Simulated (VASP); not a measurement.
# AlNi (Pm-3m) in VASP: single point with PBE

Aim: the single point of AlNi with PBE.

All numbers are computed with VASP 6.6.1; they aren't measurements. Logs are shortened: lines on timing, memory, paths and dates and some standing lists are left out, and cuts for length are marked.

### 1 The cell of the first run

The structure is cubic, space group Pm-3m (No. 221). The conventional cell has a = 2.881 Å, b = 2.881 Å, c = 2.881 Å, α = 90.00°, β = 90.00°, γ = 90.00°. Al (site symmetry m-3m) has 8 Ni at 2.50 Å and 6 Al at 2.88 Å within 3.3 Å. Ni (site symmetry m-3m) has 8 Al at 2.50 Å and 6 Ni at 2.88 Å within 3.3 Å.

### 2 Single point, PBE, collinear spin, ferromagnetic start

INCAR reads:

```
PREC = Accurate
ENCUT = 600
EDIFF = 1E-6
ISMEAR = -1
SIGMA = 0.1
LREAL = False
LASPH = True
NELM = 200
ALGO = Normal
ISIF = 2
LWAVE = False
LCHARG = False
ISPIN = 2
MAGMOM = 0 2
LORBIT = 11
LMAXMIX = 4
GGA = PE
NBANDS = 18
GGA_COMPAT = False
```

KPOINTS reads:

```
regular mesh
0
Gamma
  8 8 8
```

POSCAR reads:

```
AlNi
1.0
    2.8810000000      0.0000000000      0.0000000000
    0.0000000000      2.8810000000      0.0000000000
    0.0000000000      0.0000000000      2.8810000000
Al Ni
1 1
Direct
    0.0000000000      0.0000000000      0.0000000000
    0.5000000000      0.5000000000      0.5000000000
```

Potentials or basis: VASP PAW PBE potentials, release 64 (Al, Ni).

Started as:

```
> cat potpaw_PBE.64/Al/POTCAR potpaw_PBE.64/Ni/POTCAR > POTCAR
> mpirun -np 1 vasp_std > vasp.out
```

OUTCAR:

```text
PREC = Accurate
   ENCUT = 600
   EDIFF = 1E-6
   ISMEAR = -1
   LREAL = False
   LASPH = True
   NELM = 200
   ISIF = 2
   ISPIN = 2
   LORBIT = 11
   GGA = PE

 ion  position               nearest neighbor table
   1  0.000  0.000  0.000-   2 2.50   2 2.50   2 2.50   2 2.50   2 2.50   2 2.50   2 2.50   2 2.50

   2  0.500  0.500  0.500-   1 2.50   1 2.50   1 2.50   1 2.50   1 2.50   1 2.50   1 2.50   1 2.50

  LATTYP: Found a simple cubic cell.
 ALAT       =     2.8810000000

  Lattice vectors:

 A1 = (   2.8810000000,   0.0000000000,   0.0000000000)
 A2 = (   0.0000000000,   2.8810000000,   0.0000000000)
 A3 = (   0.0000000000,   0.0000000000,   2.8810000000)

Analysis of symmetry for initial positions (statically):
=====================================================================
 Subroutine PRICEL returns:
 Original cell was already a primitive cell.

 Routine SETGRP: Setting up the symmetry group for a
 simple cubic supercell.

 Subroutine GETGRP returns: Found 48 space group operations
 (whereof 48 operations were pure point group operations)
 out of a pool of 48 trial point group operations.

The static configuration has the point symmetry O_h .

Analysis of symmetry for dynamics (positions and initial velocities):
=====================================================================
 Subroutine PRICEL returns:
 Original cell was already a primitive cell.

 Routine SETGRP: Setting up the symmetry group for a
 simple cubic supercell.

 Subroutine GETGRP returns: Found 48 space group operations
 (whereof 48 operations were pure point group operations)
 out of a pool of 48 trial point group operations.

The dynamic configuration has the point symmetry O_h .

Analysis of structural, dynamic, and magnetic symmetry:
=====================================================================
 Subroutine PRICEL returns:
 Original cell was already a primitive cell.

 Routine SETGRP: Setting up the symmetry group for a
 simple cubic supercell.

 Subroutine GETGRP returns: Found 48 space group operations
 (whereof 48 operations were pure point group operations)
 out of a pool of 48 trial point group operations.

The overall configuration has the point symmetry O_h .

 Subroutine INISYM returns: Found 48 space group operations
 (whereof 48 operations are pure point group operations),
 and found     1 'primitive' translations

----------------------------------------------------------------------------------------

                                     Primitive cell

  volume of cell :      23.9128

  direct lattice vectors                    reciprocal lattice vectors
     2.881000000  0.000000000  0.000000000     0.347101701  0.000000000  0.000000000
     0.000000000  2.881000000  0.000000000     0.000000000  0.347101701  0.000000000
     0.000000000  0.000000000  2.881000000     0.000000000  0.000000000  0.347101701

  length of vectors
     2.881000000  2.881000000  2.881000000     0.347101701  0.347101701  0.347101701

  position of ions in fractional coordinates (direct lattice)
     0.000000000  0.000000000  0.000000000
     0.500000000  0.500000000  0.500000000

  ion indices of the primitive-cell ions
   primitive index   ion index
                 1           1
                 2           2

----------------------------------------------------------------------------------------

 KPOINTS: regular mesh

Automatic generation of k-mesh.
 Grid dimensions read from file:
 generate k-points for:    8    8    8

 Generating k-lattice:

  Cartesian coordinates                     Fractional coordinates (reciprocal lattice)
     0.043387713  0.000000000  0.000000000     0.125000000  0.000000000  0.000000000
     0.000000000  0.043387713  0.000000000     0.000000000  0.125000000  0.000000000
     0.000000000  0.000000000  0.043387713     0.000000000  0.000000000  0.125000000

  Length of vectors
     0.043387713  0.043387713  0.043387713

  Shift w.r.t. Gamma in fractional coordinates (k-lattice)
     0.000000000  0.000000000  0.000000000

 Subroutine IBZKPT returns following result:
 ===========================================

 Found     35 irreducible k-points:

 Following reciprocal coordinates:
            Coordinates               Weight
  0.000000  0.000000  0.000000      1.000000
  0.125000  0.000000  0.000000      6.000000
  0.250000  0.000000  0.000000      6.000000
  0.375000  0.000000  0.000000      6.000000
  0.500000  0.000000  0.000000      3.000000
  0.125000  0.125000  0.000000     12.000000
[... 16 lines left out ...]
  0.375000  0.375000  0.125000     24.000000
  0.500000  0.375000  0.125000     24.000000
 [... further k-points ...]
   k-points           NKPTS =     35   k-points in BZ     NKDIM =     35   number of bands    NBANDS=     18
   number of dos      NEDOS =    301   number of ions     NIONS =      2
   total plane-waves  NPLWV =  13824
   dimension x,y,z NGX =    24 NGY =   24 NGZ =   24
   dimension x,y,z NGXF=    48 NGYF=   48 NGZF=   48
   ions per type =               1   1
   NGX,Y,Z   is equivalent  to a cutoff of  13.85, 13.85, 13.85 a.u.
   NGXF,Y,Z  is equivalent  to a cutoff of  27.70, 27.70, 27.70 a.u.
 SYSTEM =  unknown system
   PREC   = accura    normal or accurate (medium, high low for compatibility)
   ISTART =      0    job   : 0-new  1-cont  2-samecut
   ICHARG =      2    charge: 1-file 2-atom 10-const
   ISPIN  =      2    spin polarized calculation?
   LNONCOLLINEAR =      F non collinear calculations
   LSORBIT =      F    spin-orbit coupling
   LASPH  =      T    aspherical Exc in radial PAW
   ENCUT  =  600.0 eV  44.10 Ry    6.64 a.u.   5.75  5.75  5.75*2*pi/ulx,y,z
   NELM   =    200;   NELMIN=  2; NELMDL= -5     # of ELM steps
   EDIFF  = 0.1E-05   stopping-criterion for ELM
   LREAL  =      F    real-space projection
   EDIFFG = 0.1E-04   stopping-criterion for IOM
   NSW    =      0    number of steps for IOM
   IBRION =     -1    ionic relax: 0-MD 1-quasi-New 2-CG
   NFREE  =      0    steps in history (QN), initial steepest desc. (CG)
   ISIF   =      2    stress and relaxation
   ISYM   =      2    0-nonsym 1-usesym 2-fastsym
   POTIM  = 0.5000    time-step for ionic-motion
   TEBEG  =    0.0;   TEEND  =   0.0 temperature during run
   PSTRESS=    0.0 pullay stress
   NELECT =      13.0000    total number of electrons
   NUPDOWN=      -1.0000    fix difference up-down
   EMIN   =  10.00;   EMAX   =-10.00  energy-range for DOS
   EFERMI =   0.00;   METHOD = LEGACY
   ISMEAR =    -1;   SIGMA  =   0.10  broadening in eV -4-tet -1-fermi 0-gaus
   EFERMI_NEDOS =   21; number of points for ismear=-14 and -15
   IALGO  =     38    algorithm
   IMIX   =      4    mixing-type and parameters
     AMIX     =   0.40;   BMIX     =  1.00
     AMIX_MAG =   1.60;   BMIX_MAG =  1.00
  volume/ion in A,a.u.               =      11.96        80.69
  Fermi-wavevector in a.u.,A,eV,Ry     =   1.336122  2.524904 24.289410  1.785221
  Thomas-Fermi vector in A             =   2.464773
   LORBIT       =     11    0 simple, 1 ext, 2 COOP (PROOUT), +10 PAW based schemes
   GGA     = PE    functional components
   LHFCALC =     F    Hartree Fock is set to
   AEXX    =    0.0000 exact exchange contribution
   IVDW    =     0    specifies the selected vdW correction
   LEPSILON=     F    determine dielectric tensor
   LRPA    =     F    only Hartree local field effects (RPA)
 spin polarized calculation
  energy-cutoff  :      600.00
  volume of cell :       23.91
 maximum number of plane-waves:       840
 NGX is ok and might be reduce to    24

 number of electron      13.0000015 magnetization       0.0028697

 number of electron      13.0000015 magnetization      -0.0027887

 Free energy of the ion-electron system (eV)
  ---------------------------------------------------
  ext. energy  EPLUGINS =         0.00000000
  ---------------------------------------------------
  free energy    TOTEN  =       -10.54986875 eV

  energy without entropy =      -10.51588938  energy(sigma->0) =      -10.53287907

 E-fermi :   9.9683     XC(G=0): -12.0484

 val. band max:        9.8396851500   @ k =   0.3750   0.3750   0.1250
 cond. band min:       9.9863495421   @ k =   0.3750   0.2500   0.1250
 fundamental gap:      0.1466643921
 Fermi energy:         9.9683304154

 spin component 1

 k-point     1 :       0.0000    0.0000    0.0000
  band No.  band energies     occupation
      1      -1.1115      1.00000
      2       6.7927      1.00000
      3       6.7927      1.00000
      4       8.4759      1.00000
      5       8.4759      1.00000
      6       8.4759      1.00000
[... 10 lines left out ...]
     17      33.3673      0.00000
     18      33.3673      0.00000
[... 463 lines left out ...]
 k-point    24 :       0.5000    0.3750    0.1250
  band No.  band energies     occupation
      1       4.5434      1.00000
      2       5.7532      1.00000
      3       6.9091      1.00000
      4       7.4310      1.00000
      5       8.1974      1.00000
      6       8.4500      1.00000
[... 10 lines left out ...]
     17      33.9901      0.00000
     18      36.7618      0.00000

 [... further k-points ...]

 spin component 2

 k-point     1 :       0.0000    0.0000    0.0000
  band No.  band energies     occupation
      1      -1.1117      1.00000
      2       6.7920      1.00000
      3       6.7920      1.00000
      4       8.4744      1.00000
      5       8.4744      1.00000
      6       8.4744      1.00000
[... 10 lines left out ...]
     17      33.3674      0.00000
     18      33.3674      0.00000
[... 463 lines left out ...]
 k-point    24 :       0.5000    0.3750    0.1250
  band No.  band energies     occupation
      1       4.5428      1.00000
      2       5.7529      1.00000
      3       6.9083      1.00000
      4       7.4302      1.00000
      5       8.1963      1.00000
      6       8.4490      1.00000
[... 10 lines left out ...]
     17      33.9899      0.00000
     18      36.7613      0.00000

 [... further k-points ...]
[... 5 lines left out ...]
  --------------------------------------------------------------------------------------
  -------------------------------------------------------------------------------------
  Total        0.3770523      0.3770523      0.3770523      0.0000000     -0.0000000     -0.0000000
  in kB       25.2628502     25.2628502     25.2628502      0.0000000     -0.0000000     -0.0000000
  external PRESSURE =      25.2628502 kB  Pullay stress =       0.0000000 kB

 VOLUME and BASIS-vectors are now :
 -----------------------------------------------------------------------------
  energy-cutoff  :      600.00
  volume of cell :       23.91
      direct lattice vectors                 reciprocal lattice vectors
     2.881000000  0.000000000  0.000000000     0.347101701  0.000000000  0.000000000
     0.000000000  2.881000000  0.000000000     0.000000000  0.347101701  0.000000000
     0.000000000  0.000000000  2.881000000     0.000000000  0.000000000  0.347101701

 POSITION                                       TOTAL-FORCE (eV/Angst)
 -----------------------------------------------------------------------------------
      0.00000      0.00000      0.00000         0.000000      0.000000      0.000000
      1.44050      1.44050      1.44050         0.000000      0.000000      0.000000
 -----------------------------------------------------------------------------------
    total drift:                                0.000000      0.000000     -0.000000

  FREE ENERGIE OF THE ION-ELECTRON SYSTEM (eV)
  ---------------------------------------------------
  free  energy   TOTEN  =       -10.5498687535 eV

  energy  without entropy=      -10.5158893843  energy(sigma->0) =      -10.53287907

 total charge

# of ion       s       p       d       tot
------------------------------------------
    1        0.384   0.415   0.000   0.799
    2        0.474   0.516   8.473   9.464
--------------------------------------------------
tot          0.859   0.931   8.473  10.263

 magnetization (x)

# of ion       s       p       d       tot
------------------------------------------
    1        0.000  -0.000   0.000   0.000
    2       -0.000  -0.000  -0.001  -0.001
--------------------------------------------------
tot         -0.000  -0.000  -0.001  -0.001
```

Wall time 13 s (1 thread of Intel Xeon 8481C, shared host); peak memory 0.16 GiB.

What came out:

| Property | Result |
| --- | --- |
| Free energy | -10.5499 eV |
| Pressure | 2.5 GPa |
| Net moment | 0.00 μB per cell |
| Valence electrons inside the program's atomic spheres | Al 0.80; Ni 9.46 |

Caveat: the moments typed at the start vanished in this run.
